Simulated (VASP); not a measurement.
# TaW2N4 in VASP: notebook

The runs below take TaW2N4 through single point, with PBE.

Everything below comes from runs of VASP 6.6.1. Logs are shortened: lines on timing, memory, paths and dates and some standing lists are left out, and cuts for length are marked.

## Step 1: The cell of the first run

It takes space group I4/mmm (No. 139, tetragonal). Conventional cell: a = 4.252 Å, b = 4.252 Å, c = 8.359 Å, α = 90.00°, β = 90.00°, γ = 90.00°. Ta (site symmetry 4/mmm) has 6 N at 2.13 to 2.18 Å within 2.8 Å. W (site symmetry -4m2) has 6 N at 2.09 to 2.13 Å within 2.8 Å. N (site symmetry 4mm) has 4 W at 2.13 Å and 1 Ta at 2.18 Å within 2.8 Å. Within 2.8 Å of N (site symmetry mmm) lie 2 W at 2.09 Å and 2 Ta at 2.13 Å.

The cell was generated, and may not be a known phase.

## Step 2: Single point, PBE

File INCAR:

```
  PREC = Accurate
  ENCUT = 520
  EDIFF = 1E-6
  ISMEAR = 0
  SIGMA = 0.1
  LREAL = False
  LASPH = True
  NELM = 100
  ALGO = Normal
  ISIF = 2
  LWAVE = False
  LCHARG = True
  GGA = PE
  LELF = True
  LVHAR = True
  NBANDS = 38
```

File KPOINTS:

```
Automatic mesh
0
Gamma
  10 10 10
```

File POSCAR:

```
TaW2N4
1.0
   -2.1259304941      2.1259304941      4.1795428233
    2.1259304941     -2.1259304941      4.1795428233
    2.1259304941      2.1259304941     -4.1795428233
Ta W N
1 2 4
Direct
    0.0000000000      0.0000000000      0.0000000000
    0.2500000000      0.7500000000      0.5000000000
    0.7500000000      0.2500000000      0.5000000000
    0.7394514041      0.7394514041      0.0000000000
    0.2605485959      0.2605485959      0.0000000000
    0.0000000000      0.5000000000      0.5000000000
    0.5000000000      0.0000000000      0.5000000000
```

Potentials or basis: VASP PAW PBE potentials, release 64 (Ta_pv, W_sv, N).

Command:

```
$ cat potpaw_PBE.64/Ta_pv/POTCAR potpaw_PBE.64/W_sv/POTCAR potpaw_PBE.64/N/POTCAR > POTCAR
$ mpirun -np 1 vasp_std > vasp.out
```

OUTCAR:

```text
PREC = Accurate
   ENCUT = 520
   EDIFF = 1E-6
   ISMEAR = 0
   LREAL = False
   LASPH = True
   NELM = 100
   ISIF = 2
   GGA = PE

 ion  position               nearest neighbor table
   1  0.000  0.000  0.000-   6 2.13   7 2.13   6 2.13   7 2.13   4 2.18   5 2.18   3 2.98   3 2.98
                             2 2.98   2 2.98   2 2.98   3 2.98   2 2.98   3 2.98
   2  0.250  0.750  0.500-   6 2.09   7 2.09   5 2.13   4 2.13   5 2.13   4 2.13   1 2.98   1 2.98
                             1 2.98   1 2.98   3 3.01   3 3.01   3 3.01   3 3.01
   3  0.750  0.250  0.500-   6 2.09   7 2.09   5 2.13   4 2.13   5 2.13   4 2.13   1 2.98   1 2.98
                             1 2.98   1 2.98   2 3.01   2 3.01   2 3.01   2 3.01
   4  0.739  0.739  0.000-   2 2.13   3 2.13   2 2.13   3 2.13   1 2.18
   5  0.261  0.261  0.000-   2 2.13   3 2.13   2 2.13   3 2.13   1 2.18
   6  0.000  0.500  0.500-   2 2.09   3 2.09   1 2.13   1 2.13
   7  0.500  0.000  0.500-   2 2.09   3 2.09   1 2.13   1 2.13

  LATTYP: Found a body centered tetragonal cell.
 ALAT       =     4.2518609882
 C/A-ratio  =     1.9659828178

  Lattice vectors:

 A1 = (  -2.1259304941,   2.1259304941,   4.1795428233)
 A2 = (   2.1259304941,  -2.1259304941,   4.1795428233)
 A3 = (   2.1259304941,   2.1259304941,  -4.1795428233)

Analysis of symmetry for initial positions (statically):
=====================================================================
 Subroutine PRICEL returns:
 Original cell was already a primitive cell.

 Routine SETGRP: Setting up the symmetry group for a
 body centered tetragonal supercell.

 Subroutine GETGRP returns: Found 16 space group operations
 (whereof 16 operations were pure point group operations)
 out of a pool of 16 trial point group operations.

The static configuration has the point symmetry D_4h.

Analysis of symmetry for dynamics (positions and initial velocities):
=====================================================================
 Subroutine PRICEL returns:
 Original cell was already a primitive cell.

 Routine SETGRP: Setting up the symmetry group for a
 body centered tetragonal supercell.

 Subroutine GETGRP returns: Found 16 space group operations
 (whereof 16 operations were pure point group operations)
 out of a pool of 16 trial point group operations.

The dynamic configuration has the point symmetry D_4h.

 Subroutine INISYM returns: Found 16 space group operations
 (whereof 16 operations are pure point group operations),
 and found     1 'primitive' translations

----------------------------------------------------------------------------------------

                                     Primitive cell

  volume of cell :      75.5591

  direct lattice vectors                    reciprocal lattice vectors
    -2.125930494  2.125930494  4.179542823     0.000000000  0.235191132  0.119630309
     2.125930494 -2.125930494  4.179542823     0.235191132  0.000000000  0.119630309
     2.125930494  2.125930494 -4.179542823     0.235191132  0.235191132  0.000000000

  length of vectors
     5.148566708  5.148566708  5.148566708     0.263867921  0.263867921  0.332610489

  position of ions in fractional coordinates (direct lattice)
     0.000000000  0.000000000  0.000000000
     0.250000000  0.750000000  0.500000000
     0.750000000  0.250000000  0.500000000
     0.739451404  0.739451404  0.000000000
     0.260548596  0.260548596  0.000000000
     0.000000000  0.500000000  0.500000000
     0.500000000  0.000000000  0.500000000

  ion indices of the primitive-cell ions
   primitive index   ion index
                 1           1
                 2           2
                 3           3
                 4           4
                 5           5
                 6           6
                 7           7

----------------------------------------------------------------------------------------

 KPOINTS: Automatic mesh

Automatic generation of k-mesh.
 Grid dimensions read from file:
 generate k-points for:   10   10   10

 Generating k-lattice:

  Cartesian coordinates                     Fractional coordinates (reciprocal lattice)
     0.000000000  0.023519113  0.011963031     0.100000000  0.000000000  0.000000000
     0.023519113  0.000000000  0.011963031     0.000000000  0.100000000  0.000000000
     0.023519113  0.023519113  0.000000000     0.000000000  0.000000000  0.100000000

  Length of vectors
     0.026386792  0.026386792  0.033261049

  Shift w.r.t. Gamma in fractional coordinates (k-lattice)
     0.000000000  0.000000000  0.000000000

 Subroutine IBZKPT returns following result:
 ===========================================

 Found    102 irreducible k-points:

 Following reciprocal coordinates:
            Coordinates               Weight
  0.000000  0.000000  0.000000      1.000000
  0.100000 -0.000000  0.000000      8.000000
  0.200000 -0.000000  0.000000      8.000000
  0.300000 -0.000000  0.000000      8.000000
  0.400000 -0.000000  0.000000      8.000000
  0.500000 -0.000000  0.000000      4.000000
[... 16 lines left out ...]
  0.300000  0.300000  0.000000      8.000000
  0.400000  0.300000  0.000000     16.000000
 [... further k-points ...]
   k-points           NKPTS =    102   k-points in BZ     NKDIM =    102   number of bands    NBANDS=     38
   number of dos      NEDOS =    301   number of ions     NIONS =      7
   total plane-waves  NPLWV =  64000
   dimension x,y,z NGX =    40 NGY =   40 NGZ =   40
   dimension x,y,z NGXF=    80 NGYF=   80 NGZF=   80
   ions per type =               1   2   4
   NGX,Y,Z   is equivalent  to a cutoff of  12.92, 12.92, 12.92 a.u.
   NGXF,Y,Z  is equivalent  to a cutoff of  25.83, 25.83, 25.83 a.u.
 SYSTEM =  unknown system
   PREC   = accura    normal or accurate (medium, high low for compatibility)
   ISTART =      0    job   : 0-new  1-cont  2-samecut
   ICHARG =      2    charge: 1-file 2-atom 10-const
   ISPIN  =      1    spin polarized calculation?
   LNONCOLLINEAR =      F non collinear calculations
   LSORBIT =      F    spin-orbit coupling
   LASPH  =      T    aspherical Exc in radial PAW
   ENCUT  =  520.0 eV  38.22 Ry    6.18 a.u.   9.57  9.57  9.57*2*pi/ulx,y,z
   NELM   =    100;   NELMIN=  2; NELMDL= -5     # of ELM steps
   EDIFF  = 0.1E-05   stopping-criterion for ELM
   LREAL  =      F    real-space projection
   EDIFFG = 0.1E-04   stopping-criterion for IOM
   NSW    =      0    number of steps for IOM
   IBRION =     -1    ionic relax: 0-MD 1-quasi-New 2-CG
   NFREE  =      0    steps in history (QN), initial steepest desc. (CG)
   ISIF   =      2    stress and relaxation
   ISYM   =      2    0-nonsym 1-usesym 2-fastsym
   POTIM  = 0.5000    time-step for ionic-motion
   TEBEG  =    0.0;   TEEND  =   0.0 temperature during run
   PSTRESS=    0.0 pullay stress
   NELECT =      59.0000    total number of electrons
   NUPDOWN=      -1.0000    fix difference up-down
   EMIN   =  10.00;   EMAX   =-10.00  energy-range for DOS
   EFERMI =   0.00;   METHOD = LEGACY
   ISMEAR =     0;   SIGMA  =   0.10  broadening in eV -4-tet -1-fermi 0-gaus
   EFERMI_NEDOS =   21; number of points for ismear=-14 and -15
   IALGO  =     38    algorithm
   IMIX   =      4    mixing-type and parameters
     AMIX     =   0.40;   BMIX     =  1.00
     AMIX_MAG =   1.60;   BMIX_MAG =  1.00
  volume/ion in A,a.u.               =      10.79        72.84
  Fermi-wavevector in a.u.,A,eV,Ry     =   1.507520  2.848801 30.920843  2.272618
  Thomas-Fermi vector in A             =   2.618096
   LORBIT       =      0    0 simple, 1 ext, 2 COOP (PROOUT), +10 PAW based schemes
   GGA     = PE    functional components
   LHFCALC =     F    Hartree Fock is set to
   AEXX    =    0.0000 exact exchange contribution
   IVDW    =     0    specifies the selected vdW correction
   LEPSILON=     F    determine dielectric tensor
   LRPA    =     F    only Hartree local field effects (RPA)
 non-spin polarized calculation
 Gauss-broadening in eV      SIGMA  =   0.10
  energy-cutoff  :      520.00
  volume of cell :       75.56
 maximum number of plane-waves:      2055
 NGX is ok and might be reduce to    40
   NGX = 19   NGY = 19   NGZ = 19

 number of electron      58.9999997 magnetization

 Free energy of the ion-electron system (eV)
  ---------------------------------------------------
  ext. energy  EPLUGINS =         0.00000000
  ---------------------------------------------------
  free energy    TOTEN  =       -74.16060665 eV

  energy without entropy =      -74.14279257  energy(sigma->0) =      -74.15169961

 E-fermi :   9.5522     XC(G=0): -12.8963

 val. band max:        9.5442822821   @ k =  -0.1000  -0.3000   0.1000
 cond. band min:       9.5579939919   @ k =   0.3000   0.3000   0.1000
 fundamental gap:      0.0137117098
 Fermi energy:         9.5522120824

 k-point     1 :       0.0000    0.0000    0.0000
  band No.  band energies     occupation
      1     -66.2819      2.00000
      2     -66.2440      2.00000
      3     -30.7358      2.00000
      4     -30.7358      2.00000
      5     -30.4817      2.00000
      6     -30.4047      2.00000
[... 30 lines left out ...]
     37      11.8877      0.00000
     38      11.9781      0.00000

 k-point     2 :       0.1000   -0.0000    0.0000
  band No.  band energies     occupation
      1     -66.2809      2.00000
      2     -66.2449      2.00000
      3     -30.7299      2.00000
      4     -30.7275      2.00000
      5     -30.4790      2.00000
      6     -30.4071      2.00000
[... 30 lines left out ...]
     37      11.9593      0.00000
     38      12.0377      0.00000
[... 859 lines left out ...]
     37      14.4641      0.00000
     38      14.6408      0.00000

 k-point    24 :       0.4000    0.3000    0.0000
  band No.  band energies     occupation
      1     -66.2661      2.00000
      2     -66.2594      2.00000
      3     -30.7962      2.00000
      4     -30.7391      2.00000
      5     -30.4577      2.00000
      6     -30.4247      2.00000
[... 30 lines left out ...]
     37      14.0243      0.00000
     38      15.0462      0.00000

 [... further k-points ...]

------------------------ aborting loop because EDIFF is reached ----------------------------------------

  FORCE on cell =-STRESS in cart. coord.  units (eV):
  Direction    XX          YY          ZZ          XY          YZ          ZX
  --------------------------------------------------------------------------------------
  -------------------------------------------------------------------------------------
  Total        0.5284324      0.5284324      0.5211372      0.0000000     -0.0000000      0.0000000
  in kB       11.2050334     11.2050334     11.0503435      0.0000000     -0.0000000      0.0000000
  external PRESSURE =      11.1534701 kB  Pullay stress =       0.0000000 kB

 VOLUME and BASIS-vectors are now :
 -----------------------------------------------------------------------------
  energy-cutoff  :      520.00
  volume of cell :       75.56
      direct lattice vectors                 reciprocal lattice vectors
    -2.125930494  2.125930494  4.179542823     0.000000000  0.235191132  0.119630309
     2.125930494 -2.125930494  4.179542823     0.235191132  0.000000000  0.119630309
     2.125930494  2.125930494 -4.179542823     0.235191132  0.235191132  0.000000000

 POSITION                                       TOTAL-FORCE (eV/Angst)
 -----------------------------------------------------------------------------------
      0.00000      0.00000      0.00000        -0.000000     -0.000000     -0.000000
      2.12593      0.00000      2.08977        -0.000000     -0.000000     -0.000000
      0.00000      2.12593      2.08977        -0.000000     -0.000000     -0.000000
      0.00000      0.00000      6.18114         0.000000      0.000000     -0.033449
      0.00000      0.00000      2.17795        -0.000000     -0.000000      0.033449
      2.12593      0.00000      0.00000        -0.000000     -0.000000     -0.000000
      0.00000      2.12593      0.00000        -0.000000     -0.000000     -0.000000
 -----------------------------------------------------------------------------------
    total drift:                               -0.000000      0.000000     -0.000000

  FREE ENERGIE OF THE ION-ELECTRON SYSTEM (eV)
  ---------------------------------------------------
  free  energy   TOTEN  =       -74.1606066521 eV

  energy  without entropy=      -74.1427925652  energy(sigma->0) =      -74.15169961
```

It took 3.4 min on 1 thread of Intel Xeon 6975P-C (Granite Rapids), shared host; peak memory 0.42 GiB.

What came out:

| Quantity | Value |
| --- | --- |
| Free energy | -74.1606 eV |
| Pressure | 1.1 GPa |
| Largest force | 0.033 eV/Å |
| Band gap on the k mesh | zero (an odd number of electrons rules out a gap without spin polarisation) |

Forces on the atoms (eV/Å):
```
Ta   0.000  0.000  0.000
W    0.000  0.000  0.000
W    0.000  0.000  0.000
N    0.000  0.000 -0.033
N    0.000  0.000  0.033
N    0.000  0.000  0.000
N    0.000  0.000  0.000
```

Caveat: spin-orbit coupling is left out, which moves the levels of the heavy elements; an odd number of electrons without spin polarisation forces a metal; a magnetic or distorted state may lie lower.

## Step 3: Single point, PBE

This run uses another cell than the first one, of 12.48 Å³/atom.

File INCAR:

```
SYSTEM = TaW2N4
PREC = Accurate
ENCUT = 600
EDIFF = 1E-6
ISMEAR = 0
SIGMA = 0.15
LREAL = .FALSE.
LASPH = .TRUE.
NELM = 120
ALGO = Normal
ISIF = 2
LWAVE = .FALSE.
LCHARG = .TRUE.
GGA = PE
LELF = .TRUE.
LVHAR = .TRUE.
NBANDS = 38
GGA_COMPAT = .FALSE.
```

File KPOINTS:

```
regular mesh
0
G
  4 4 4
  0 0 0
```

File POSCAR:

```
TaW2N4
1.0
    0.0000000000      2.8784519735      5.2785657846
    2.8755049787      0.0000000000      5.2785657846
    2.8755049787      2.8784519735      0.0000000000
Ta W N
1 2 4
Direct
    0.0000000000      0.0000000000      0.0000000000
    0.3692856705      0.3692856705      0.6307143295
    0.6307143295      0.6307143295      0.3692856705
    0.0000000000      0.0000000000      0.5000000000
    0.5000000000      0.5000000000      0.0000000000
    0.2017333903      0.2017333903      0.7982666097
    0.7982666097      0.7982666097      0.2017333903
```

Potentials or basis: VASP PAW PBE potentials, release 64 (Ta_pv, W_sv, N).

Command:

```
$ cat potpaw_PBE.64/Ta_pv/POTCAR potpaw_PBE.64/W_sv/POTCAR potpaw_PBE.64/N/POTCAR > POTCAR
$ mpirun -np 1 vasp_std > vasp.out
```

Run time: 86 s. Hardware: 1 thread of Intel Xeon (Emerald Rapids), shared host; peak memory 0.31 GiB.

Results (log left out):

```yaml
Free_energy: -67.1182 eV
Pressure: 1.1 GPa
Largest_force: 0.173 eV/Å
Band_gap_on_the_k_mesh: zero (an odd number of electrons rules out a gap without spin polarisation)
```

Forces on the atoms (eV/Å):
```
Ta   0.000  0.000  0.000
W    0.000  0.000  0.173
W    0.000  0.000 -0.173
N    0.000  0.000  0.000
N    0.000  0.000  0.000
N    0.000  0.000 -0.173
N    0.000  0.000  0.173
```

Stress tensor (GPa, compression positive):
```
0.73 0.00 0.00
0.00 0.62 0.00
0.00 0.00 1.91
```

Levels at points of the mesh, in eV from the Fermi level:
| k point | band 27 | band 28 | band 29 | band 30 | band 31 | band 32 | band 33 | band 34 |
| --- | --- | --- | --- | --- | --- | --- | --- | --- |
| (0.00, 0.00, 0.00) | -1.97 | -1.96 | -0.99 | -0.75 | -0.74 | -0.14 | -0.02 | 1.56 |
| (0.50, 0.00, 0.00) | -2.99 | -0.63 | -0.22 | 0.36 | 0.44 | 0.99 | 1.32 | 2.10 |
| (0.50, 0.50, 0.00) | -2.23 | -2.22 | -0.93 | -0.70 | -0.44 | 0.79 | 0.80 | 1.63 |
| (0.50, 0.00, 0.50) | -1.41 | -0.33 | 0.02 | 0.13 | 0.19 | 0.25 | 0.50 | 1.03 |
| (0.00, 0.50, 0.50) | -1.41 | -0.33 | 0.02 | 0.13 | 0.19 | 0.25 | 0.50 | 1.03 |

Caveat: the k points lie up to 0.41 Å⁻¹ apart, too coarse for converged energies and pressures of a metal; spin-orbit coupling is left out, which moves the levels of the heavy elements; an odd number of electrons without spin polarisation forces a metal; a magnetic or distorted state may lie lower.

The gap in the log of VASP goes by the Fermi energy; the results here count the filled bands.